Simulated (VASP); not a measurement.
Wanted: the native input for a VASP 6.6.1 run.

```yaml
Task: single point
Functional: LDA
Potentials_or_basis: VASP PAW LDA potentials, release 64 (H, C, Ga_d)
Cutoff: 520 eV
k_mesh: 3 × 3 × 1
Occupations: gaussian, width 0.05 eV
Spin: collinear spin
Starting_moments: "[0.0, 0.0, 0.0, 0.0, 0.0, 0.0, 0.0, 0.0, 0.0, 0.0, 0.0, 0.0, 0.0, 0.0, 0.0, 0.0, 0.0, 0.0, 0.0, 0.28, 0.0] μB"
Dipole_correction: no
Further_INCAR_settings: ALGO = Normal; EDIFF = 1e-06; NBANDS = 60; NELMDL = -8
```

The structure of GaH4C16 lies in POSCAR:

```
GaH4C16
1.0
    5.0487420000      0.0000000000      0.0000000000
    2.5243710000      4.3723390000      0.0000000000
    0.0000000000      0.0000000000     16.6764260000
H C Ga
4 16 1
Direct
    0.1666667848      0.1666666285      0.0599648870
    0.6666667848      0.1666666285      0.0599648870
    0.1666666285      0.6666667429      0.0599648870
    0.6666666285      0.6666667429      0.0599648870
    0.1666667848      0.1666666285      0.1259262626
    0.6666667848      0.1666666285      0.1259262626
    0.1666666285      0.6666667429      0.1259262626
    0.6666666285      0.6666667429      0.1259262626
   -0.1666666285      0.3333332571      0.1568252694
    0.3333333715      0.3333332571      0.1568252694
   -0.1666665867      0.8333333715      0.1568252694
    0.3333334133      0.8333333715      0.1568252694
   -0.1666666285      0.3333332571      0.2495222897
    0.3333333715      0.3333332571      0.2495222897
   -0.1666665867      0.8333333715      0.2495222897
    0.3333334133      0.8333333715      0.2495222897
    0.0000000000      0.0000000000      0.2804213565
    0.5000000000      0.0000000000      0.2804213565
    0.0000000419      0.5000001144      0.2804213565
    0.5000000419      0.5000001144      0.2804213565
    0.0498041665      0.5539822049      0.3985521838
```

One way to write it, as run:

INCAR

```
PREC = Accurate
ENCUT = 520
EDIFF = 1E-6
ISMEAR = 0
SIGMA = 0.05
LREAL = F
LASPH = T
NELM = 200
ALGO = Normal
ISIF = 2
LWAVE = F
LCHARG = F
ISPIN = 2
MAGMOM = 0 0 0 0 0 0 0 0 0 0 0 0 0 0 0 0 0 0 0 0.28 0
LORBIT = 11
NBANDS = 60
GGA_COMPAT = F
NELMDL = -8
```

KPOINTS

```
regular mesh
0
Gamma
  3 3 1
```

Potentials or basis: VASP PAW LDA potentials, release 64 (H, C, Ga_d).

The run is started by

```console
$ cat potpaw_LDA.64/H/POTCAR potpaw_LDA.64/C/POTCAR potpaw_LDA.64/Ga_d/POTCAR > POTCAR
$ mpirun -np 1 vasp_std > vasp.out
```

Results of the run:

```json
{
 "Largest force": "3.334 eV/Å",
 "Net moment": "1.25 μB per cell",
 "Site moments": "H +0.00; C +0.01, -0.00, +0.00, +0.02, +0.03, -0.01, +0.11, +0.28, -0.04, +0.30 (each value once); Ga -0.06 μB",
 "Valence electrons inside the program's atomic spheres": "H 0.68; C 2.59, 2.55, 2.54, 2.44, 2.43, 2.52 (each value once); Ga 11.47"
}
```

Caveat: the k points lie up to 0.48 Å⁻¹ apart; a moment this small can come from the mesh or the smearing; there is no dipole correction, which matters where the two faces differ.

Run time: 20 min on 1 thread of Oxide Virtual Turin-like Processor, on a shared host, peak memory 0.46 GiB.
